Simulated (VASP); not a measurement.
# CO2 (Cmce) in VASP: further runs, part 3 of 3

VASP 6.6.1.

## (6) Relaxation of cell and atoms, PBE

The input, INCAR:

```
PREC = Accurate
ENCUT = 600
EDIFF = 1E-7
ISMEAR = -1
SIGMA = 0.05
LREAL = False
LASPH = True
NELM = 60
ALGO = Normal
ISIF = 3
LWAVE = False
LCHARG = False
GGA = PE
IBRION = 2
NSW = 60
EDIFFG = -0.01
```

The input, KPOINTS:

```
regular mesh
0
Gamma
  8 8 4
```

The input, POSCAR:

```
CO2
1.0
    2.6359112300     -2.3873781200      0.0000000000
    2.6359112300      2.3873781200      0.0000000000
    0.0000000000      0.0000000000      6.5871749100
O C
4 2
Direct
    0.3065085700      0.6934914300      0.6081566100
    0.6934914300      0.3065085700      0.3918433900
    0.1934914300      0.8065085700      0.1081566100
    0.8065085700      0.1934914300      0.8918433900
    0.5000000000      0.5000000000      0.5000000000
    0.0000000000      0.0000000000      0.0000000000
```

Potentials or basis: VASP PAW PBE potentials, release 64 (O, C).

Run with:

```console
$ cat potpaw_PBE.64/O/POTCAR potpaw_PBE.64/C/POTCAR > POTCAR
$ mpirun -np 1 vasp_std > vasp.out
```

OUTCAR:

```text
PREC = Accurate
   ENCUT = 600
   EDIFF = 1E-7
   ISMEAR = -1
   LREAL = False
   LASPH = True
   NELM = 60
   ISIF = 3
   GGA = PE
   IBRION = 2
   NSW = 60
   EDIFFG = -0.01

 ion  position               nearest neighbor table
   1  0.307  0.693  0.608-   5 1.17
   2  0.693  0.307  0.392-   5 1.17
   3  0.193  0.807  0.108-   6 1.17
   4  0.807  0.193  0.892-   6 1.17
   5  0.500  0.500  0.500-   1 1.17   2 1.17
   6  0.000  0.000  0.000-   3 1.17   4 1.17

  LATTYP: Found a base centered orthorhombic cell.
 ALAT       =     4.7747562400
 B/A-ratio  =     1.1041029521
 C/A-ratio  =     1.3795834968

  Lattice vectors:

 A1 = (  -2.6359112300,  -2.3873781200,   0.0000000000)
 A2 = (   2.6359112300,  -2.3873781200,   0.0000000000)
 A3 = (   0.0000000000,   0.0000000000,   6.5871749100)

Analysis of symmetry for initial positions (statically):
=====================================================================
 Subroutine PRICEL returns:
 Original cell was already a primitive cell.

 Routine SETGRP: Setting up the symmetry group for a
 base centered orthorhombic supercell.

 Subroutine GETGRP returns: Found  8 space group operations
 (whereof  4 operations were pure point group operations)
 out of a pool of  8 trial point group operations.

The static configuration has the point symmetry C_2h.
 The point group associated with its full space group is D_2h.

Analysis of symmetry for dynamics (positions and initial velocities):
=====================================================================
 Subroutine PRICEL returns:
 Original cell was already a primitive cell.

 Routine SETGRP: Setting up the symmetry group for a
 base centered orthorhombic supercell.

 Subroutine GETGRP returns: Found  8 space group operations
 (whereof  4 operations were pure point group operations)
 out of a pool of  8 trial point group operations.

The dynamic configuration has the point symmetry C_2h.
 The point group associated with its full space group is D_2h.

 Subroutine INISYM returns: Found  8 space group operations
 (whereof  4 operations are pure point group operations),
 and found     1 'primitive' translations

----------------------------------------------------------------------------------------

                                     Primitive cell

  volume of cell :      82.9051

  direct lattice vectors                    reciprocal lattice vectors
     2.635911230 -2.387378120  0.000000000     0.189687723 -0.209434775  0.000000000
     2.635911230  2.387378120  0.000000000     0.189687723  0.209434775  0.000000000
     0.000000000  0.000000000  6.587174910     0.000000000  0.000000000  0.151810148

  length of vectors
     3.556346763  3.556346763  6.587174910     0.282567439  0.282567439  0.151810148

  position of ions in fractional coordinates (direct lattice)
     0.306508570  0.693491430  0.608156610
     0.693491430  0.306508570  0.391843390
     0.193491430  0.806508570  0.108156610
     0.806508570  0.193491430  0.891843390
     0.500000000  0.500000000  0.500000000
     0.000000000  0.000000000  0.000000000

[... 70 lines left out ...]
 SYSTEM =  unknown system
   PREC   = accura    normal or accurate (medium, high low for compatibility)
   ISTART =      0    job   : 0-new  1-cont  2-samecut
   ICHARG =      2    charge: 1-file 2-atom 10-const
   ISPIN  =      1    spin polarized calculation?
   LNONCOLLINEAR =      F non collinear calculations
   LSORBIT =      F    spin-orbit coupling
   LASPH  =      T    aspherical Exc in radial PAW
   ENCUT  =  600.0 eV  44.10 Ry    6.64 a.u.   7.10  7.10 13.16*2*pi/ulx,y,z
   NELM   =     60;   NELMIN=  2; NELMDL= -5     # of ELM steps
   EDIFF  = 0.1E-06   stopping-criterion for ELM
   LREAL  =      F    real-space projection
   EDIFFG = -.1E-01   stopping-criterion for IOM
   NSW    =     60    number of steps for IOM
   IBRION =      2    ionic relax: 0-MD 1-quasi-New 2-CG
   NFREE  =      1    steps in history (QN), initial steepest desc. (CG)
   ISIF   =      3    stress and relaxation
   ISYM   =      2    0-nonsym 1-usesym 2-fastsym
   POTIM  = 0.5000    time-step for ionic-motion
   TEBEG  =    0.0;   TEEND  =   0.0 temperature during run
   PSTRESS=    0.0 pullay stress
   NELECT =      32.0000    total number of electrons
   NUPDOWN=      -1.0000    fix difference up-down
   EMIN   =  10.00;   EMAX   =-10.00  energy-range for DOS
   EFERMI =   0.00;   METHOD = LEGACY
   ISMEAR =    -1;   SIGMA  =   0.05  broadening in eV -4-tet -1-fermi 0-gaus
   EFERMI_NEDOS =   21; number of points for ismear=-14 and -15
   IALGO  =     38    algorithm
   IMIX   =      4    mixing-type and parameters
     AMIX     =   0.40;   BMIX     =  1.00
     AMIX_MAG =   1.60;   BMIX_MAG =  1.00
  volume/ion in A,a.u.               =      13.82        93.25
  Fermi-wavevector in a.u.,A,eV,Ry     =   1.191968  2.252492 19.330976  1.420787
  Thomas-Fermi vector in A             =   2.328017
   LORBIT       =      0    0 simple, 1 ext, 2 COOP (PROOUT), +10 PAW based schemes
   GGA     = PE    functional components
   LHFCALC =     F    Hartree Fock is set to
   AEXX    =    0.0000 exact exchange contribution
   IVDW    =     0    specifies the selected vdW correction
   LEPSILON=     F    determine dielectric tensor
   LRPA    =     F    only Hartree local field effects (RPA)
 conjugate gradient relaxation of ions
 non-spin polarized calculation
  energy-cutoff  :      600.00
  volume of cell :       82.91
 maximum number of plane-waves:      2800
   NGX = 15   NGY = 15   NGZ = 27

--------------------------------------- Ionic step        1  -------------------------------------------

 number of electron      32.0000011 magnetization

 Free energy of the ion-electron system (eV)
  ---------------------------------------------------
  ext. energy  EPLUGINS =         0.00000000
  ---------------------------------------------------
  free energy    TOTEN  =       -45.97228887 eV

  energy without entropy =      -45.97228887  energy(sigma->0) =      -45.97228887

------------------------ aborting loop because EDIFF is reached ----------------------------------------

  FORCE on cell =-STRESS in cart. coord.  units (eV):
  Direction    XX          YY          ZZ          XY          YZ          ZX
  --------------------------------------------------------------------------------------
  -------------------------------------------------------------------------------------
  Total        0.9890511      3.1407888      2.1422304      0.0000000     -0.0000000      0.0000000
  in kB       19.1138485     60.6971274     41.3995461      0.0000000     -0.0000000      0.0000000
  external PRESSURE =      40.4035073 kB  Pullay stress =       0.0000000 kB
[... 101 lines left out ...]
  FREE ENERGIE OF THE ION-ELECTRON SYSTEM (eV)
  ---------------------------------------------------
  free  energy   TOTEN  =       -45.9883416119 eV

  energy  without entropy=      -45.9883416119  energy(sigma->0) =      -45.98834161

[... ionic steps 4 to 21 ...]

--------------------------------------- Ionic step       22  -------------------------------------------

 number of electron      32.0000002 magnetization

------------------------ aborting loop because EDIFF is reached ----------------------------------------
[... 75 lines left out ...]
--------------------------------------- Ionic step       24  -------------------------------------------

 number of electron      32.0000001 magnetization

 Free energy of the ion-electron system (eV)
  ---------------------------------------------------
  ext. energy  EPLUGINS =         0.00000000
  ---------------------------------------------------
  free energy    TOTEN  =       -46.08406109 eV

  energy without entropy =      -46.08406109  energy(sigma->0) =      -46.08406109

 E-fermi :  -3.2923     XC(G=0):  -7.1607

 val. band max:       -4.3726532788   @ k =   0.5000   0.5000   0.0000
 cond. band min:       2.0629136647   @ k =   0.0000   0.0000   0.0000
 fundamental gap:      6.4355669435
 Fermi energy:        -3.2922957339

 k-point     1 :       0.0000    0.0000    0.0000
  band No.  band energies     occupation
      1     -24.8597      2.00000
      2     -24.7829      2.00000
      3     -23.7629      2.00000
      4     -23.7345      2.00000
      5      -9.4760      2.00000
      6      -9.4631      2.00000
[... 541 lines left out ...]
     19       3.6174      0.00000
     20       3.6392      0.00000

 [... further k-points ...]

------------------------ aborting loop because EDIFF is reached ----------------------------------------

  FORCE on cell =-STRESS in cart. coord.  units (eV):
  Direction    XX          YY          ZZ          XY          YZ          ZX
  --------------------------------------------------------------------------------------
  -------------------------------------------------------------------------------------
  Total        0.0583000      0.0220863     -0.0068547      0.0000000     -0.0000000      0.0000000
  in kB        0.8969811      0.3398115     -0.1054637      0.0000000     -0.0000000      0.0000000
  external PRESSURE =       0.3771096 kB  Pullay stress =       0.0000000 kB
[... 21 lines left out ...]
  FREE ENERGIE OF THE ION-ELECTRON SYSTEM (eV)
  ---------------------------------------------------
  free  energy   TOTEN  =       -46.0840610890 eV

  energy  without entropy=      -46.0840610889  energy(sigma->0) =      -46.08406109

 reached required accuracy - stopping structural energy minimisation
```

CONTCAR:

```text
CO2
   1.00000000000000
     2.8960183004009781   -2.5875859244944448   -0.0000000000000000
     2.8960183004009781    2.5875859244944448    0.0000000000000000
     0.0000000000000000    0.0000000000000000    6.9481564493687342
  O               C
     4     2
Direct
     0.3166657950959300    0.6833342049040700    0.5999180289260612
     0.6833342049040700    0.3166657950959300    0.4000819710739387
     0.1833342049040700    0.8166657950959300    0.0999180289260612
     0.8166657950959300    0.1833342049040700    0.9000819710739388
     0.5000000000000000    0.5000000000000000    0.5000000000000000
     0.0000000000000000    0.0000000000000000    0.0000000000000000

  0.00000000E+00  0.00000000E+00  0.00000000E+00
  0.00000000E+00  0.00000000E+00  0.00000000E+00
  0.00000000E+00  0.00000000E+00  0.00000000E+00
  0.00000000E+00  0.00000000E+00  0.00000000E+00
  0.00000000E+00  0.00000000E+00  0.00000000E+00
  0.00000000E+00  0.00000000E+00  0.00000000E+00
```

Run time: 13 min. Hardware: 1 thread of Intel Xeon Platinum 8488C (Sapphire Rapids), shared host; peak memory 0.25 GiB.

What came out:

- Free energy: -46.0841 eV
- Relaxed volume: 17.36 Å³/atom
- Relaxed cell: a = 3.884 Å, b = 3.884 Å, c = 6.948 Å, α = 90.00°, β = 90.00°, γ = 83.56°
- Space group after relaxing (to 0.1 Å): Cmce (No. 64)
- Energy gained by relaxing: 18.6 meV/atom
- Ionic steps: 24
- Pressure after relaxing: 0.0 GPa
- Largest force after relaxing: 0.006 eV/Å
- Band gap on the k mesh: 6.44 eV (least direct gap 6.76 eV)

Forces on the atoms (eV/Å):
```
O    0.000 -0.006 -0.001
O    0.000  0.006  0.001
O    0.000  0.006 -0.001
O    0.000 -0.006  0.001
C    0.000  0.000  0.000
C    0.000  0.000  0.000
```

Step by step:
```
step  energy change (eV)  largest force (eV/Å)  pressure (GPa)  volume (Å³)
   1              0.0000                0.7588            4.04        82.91
   2              0.5165                4.7557          -12.70        87.15
   3             -0.0161                0.2484            1.00        83.50
   4             -0.0161                0.1868            1.19        83.46
   5             -0.0300                0.1751            1.03        84.79
   6             -0.0632                0.1253            0.71        88.84
   7             -0.1010                0.0346            0.49        97.33
   8             -0.0841                0.6039            0.76       115.83
   9             -0.1075                0.3650            0.93       103.80
  10             -0.1050                0.5178           -1.25       106.02
  11             -0.1103                0.0137           -0.01       104.72
  12             -0.1103                0.0089            0.01       104.71
  13             -0.1104                0.0088            0.01       104.70
  14             -0.1105                0.0086            0.02       104.67
  15             -0.1106                0.0084            0.02       104.63
  16             -0.1109                0.0088            0.01       104.53
  17             -0.1113                0.0157            0.00       104.33
  18             -0.1116                0.0475           -0.05       103.93
  19             -0.1116                0.0087            0.04       103.90
  20             -0.1116                0.0036            0.06       103.89
  21             -0.1116                0.0036            0.06       103.90
  22             -0.1116                0.0040            0.05       103.94
  23             -0.1117                0.0048            0.05       104.00
  24             -0.1118                0.0064            0.04       104.13
```

Final structure:
```xyz
6
Lattice="2.8960 -2.5876 0.0000 2.8960 2.5876 0.0000 0.0000 0.0000 6.9482" Properties=species:S:1:pos:R:3 pbc="T T T"
O     2.8960    0.9488    4.1683
O     2.8960   -0.9488    2.7798
O     2.8960    1.6388    0.6942
O     2.8960   -1.6388    6.2539
C     2.8960    0.0000    3.4741
C     0.0000    0.0000    0.0000
```

Caveat: the volume moved by over 15 % at a fixed basis, so the end points are rough; this functional lacks dispersion, which holds the molecules together, so the pressure and a relaxed volume are unreliable. A k mesh can miss the band edges.

## (7) Relaxation of cell and atoms, PBEsol

The input, INCAR:

```
SYSTEM = CO2
PREC = Accurate ; ENCUT = 600
EDIFF = 1E-7 ; ISMEAR = -1
SIGMA = 0.05 ; LREAL = .False.
LASPH = .True. ; NELM = 80
ALGO = Normal ; ISIF = 3
LWAVE = .False. ; LCHARG = .False.
GGA = PS ; IBRION = 2
NSW = 60 ; EDIFFG = -0.01
```

The input, KPOINTS:

```
regular mesh
0
Gamma
  8 8 4
  0 0 0
```

POSCAR is that of step 6.

Run with:

```console
$ cat potpaw_PBE.64/O/POTCAR potpaw_PBE.64/C/POTCAR > POTCAR
$ mpirun -np 1 vasp_std > vasp.out
```

It took 10 min on 1 thread of Intel Xeon Platinum 8488C (Sapphire Rapids), shared host; peak memory 0.25 GiB.

The run converged. Its results:

| Property | Result |
| --- | --- |
| Free energy | -47.6302 eV |
| Relaxed volume | 15.68 Å³/atom |
| Relaxed cell | a = 3.780 Å, b = 3.780 Å, c = 6.625 Å, α = 90.00°, β = 90.00°, γ = 83.69° |
| Space group after relaxing (to 0.1 Å) | Cmce (No. 64) |
| Energy gained by relaxing | 4.9 meV/atom |
| Ionic steps | 21 |
| Pressure after relaxing | 0.0 GPa |
| Largest force after relaxing | 0.007 eV/Å |
| Band gap on the k mesh | 6.43 eV (least direct gap 6.81 eV) |

Forces in eV/Å, atoms in the order of the input:
```
O    0.000  0.000  0.007
O    0.000  0.000 -0.007
O    0.000  0.000  0.007
O    0.000  0.000 -0.007
C    0.000  0.000  0.000
C    0.000  0.000  0.000
```

The path:
| step | energy change (eV) | largest force (eV/Å) | pressure (GPa) | volume (Å³) |
| --- | --- | --- | --- | --- |
| 1 | 0.0000 | 0.6385 | 2.57 | 82.91 |
| 2 | 0.3342 | 3.8773 | -11.11 | 85.58 |
| 3 | -0.0088 | 0.0953 | 0.37 | 83.26 |
| 4 | -0.0089 | 0.0581 | 0.48 | 83.24 |
| 5 | -0.0089 | 0.0456 | 0.52 | 83.23 |
| 6 | -0.0107 | 0.0431 | 0.48 | 83.69 |
| 7 | -0.0157 | 0.0344 | 0.38 | 85.06 |
| 8 | -0.0227 | 0.0127 | 0.25 | 87.85 |
| 9 | -0.0279 | 0.0632 | 0.16 | 93.59 |
| 10 | 0.0454 | 1.8697 | -4.99 | 95.91 |
| 11 | -0.0279 | 0.0165 | -0.04 | 93.67 |
| 12 | -0.0280 | 0.0097 | -0.02 | 93.66 |
| 13 | -0.0280 | 0.0089 | -0.02 | 93.66 |
| 14 | -0.0282 | 0.0100 | -0.02 | 93.70 |
| 15 | -0.0288 | 0.0229 | -0.07 | 93.83 |
| 16 | -0.0292 | 0.0866 | -0.25 | 94.08 |
| 17 | -0.0292 | 0.0813 | -0.23 | 94.08 |
| 18 | -0.0293 | 0.0661 | -0.20 | 94.08 |
| 19 | -0.0294 | 0.0361 | -0.11 | 94.08 |
| 20 | -0.0294 | 0.0250 | 0.04 | 94.09 |
| 21 | -0.0294 | 0.0070 | -0.01 | 94.09 |

Final structure:
```yaml
crystal:
  lattice:
    - [2.81579, -2.52175, 0.00000]
    - [2.81579, 2.52175, 0.00000]
    - [0.00000, 0.00000, 6.62539]
  atoms:
    - { symbol: O, position: [0.30966, 0.69034, 0.60182] }
    - { symbol: O, position: [0.69034, 0.30966, 0.39818] }
    - { symbol: O, position: [0.19034, 0.80966, 0.10182] }
    - { symbol: O, position: [0.80966, 0.19034, 0.89818] }
    - { symbol: C, position: [0.50000, 0.50000, 0.50000] }
    - { symbol: C, position: [0.00000, 0.00000, 0.00000] }
```

Levels at points of the mesh, in eV from the valence-band top:
| k point | band 12 | band 13 | band 14 | band 15 | band 16 | band 17 | band 18 | band 19 | band 20 |
| --- | --- | --- | --- | --- | --- | --- | --- | --- | --- |
| (0.00, 0.00, 0.00) | -3.49 | -0.81 | -0.75 | -0.52 | -0.38 | 6.43 | 7.27 | 7.81 | 7.86 |
| (0.50, 0.00, 0.00) | -3.66 | -0.56 | -0.56 | -0.23 | -0.23 | 7.67 | 7.67 | 8.39 | 8.39 |
| (0.50, 0.50, 0.00) | -3.52 | -0.79 | -0.42 | -0.22 | 0.00 | 7.82 | 8.68 | 8.69 | 8.80 |
| (0.00, 0.00, 0.50) | -3.56 | -0.67 | -0.67 | -0.56 | -0.56 | 7.52 | 7.52 | 7.55 | 7.55 |
| (0.50, 0.00, 0.50) | -3.56 | -0.62 | -0.62 | -0.21 | -0.21 | 7.73 | 7.73 | 8.45 | 8.45 |
| (0.50, 0.50, 0.50) | -3.90 | -0.52 | -0.52 | -0.20 | -0.20 | 8.28 | 8.28 | 8.68 | 8.68 |

Caveat: this functional lacks dispersion, which holds the molecules together, so the pressure and a relaxed volume are unreliable; the PAW data sets were made with another functional, which shifts forces and pressure a little. A k mesh can miss the band edges.

## (8) Overview

| task | level | cell | k mesh | cutoff (eV) | gap on the mesh (eV) | pressure (GPa) | relaxed volume (Å³/atom) | largest force (eV/Å) |
| --- | --- | --- | --- | --- | --- | --- | --- | --- |
| relaxation of cell and atoms | PBEsol | relaxed to 10 GPa from a = 3.556, b = 3.556, c = 6.587 Å, angles 90.0, 90.0, 84.3°, 6 atoms, atomic positions A | 8 × 8 × 4 | 600 | 5.77 | 10.0 | - | - |
| single point | PBEsol | a = 3.521, b = 3.521, c = 6.587 Å, angles 90.0, 90.0, 84.3°, 6 atoms, atomic positions B | 6 × 6 × 4 | 520 | 6.54 | 3.2 | - | 0.71 |
| single point | PBEsol | a = 3.414, b = 3.414, c = 6.587 Å, angles 90.0, 90.0, 84.3°, 6 atoms, atomic positions C | 7 × 7 × 4 | 520 | 6.63 | 4.1 | - | 0.71 |
| single point | PBEsol | a = 3.485, b = 3.485, c = 6.587 Å, angles 90.0, 90.0, 84.3°, 6 atoms, atomic positions D | 7 × 7 × 4 | 520 | 6.58 | 3.4 | - | 0.71 |
| relaxation of cell and atoms | PBE | relaxed from a = 3.556, b = 3.556, c = 6.587 Å, angles 90.0, 90.0, 84.3°, 6 atoms, atomic positions A | 8 × 8 × 4 | 600 | 6.44 | 0.0 | 17.36 | 0.01 |
| relaxation of cell and atoms | PBEsol | relaxed from a = 3.556, b = 3.556, c = 6.587 Å, angles 90.0, 90.0, 84.3°, 6 atoms, atomic positions A | 8 × 8 × 4 | 600 | 6.43 | 0.0 | 15.68 | 0.01 |

Alike in all rows: potentials or basis VASP PAW PBE potentials, release 64 (O, C); no spin polarisation; smearing fermi-dirac 0.05 eV.

Caveats: this functional lacks dispersion, which holds the molecules together, so the pressure and a relaxed volume are unreliable; the PAW data sets were made with another functional, which shifts forces and pressure a little (at least some runs); the cell stands under pressure (at least some runs); the volume moved by over 15 % at a fixed basis, so the end points are rough (at least some runs); the cell is relaxed towards a set pressure, so the run minimises the enthalpy, not the energy (at least some runs).

Total energies depend on the potentials used, so only differences within one code and one set of settings carry meaning.
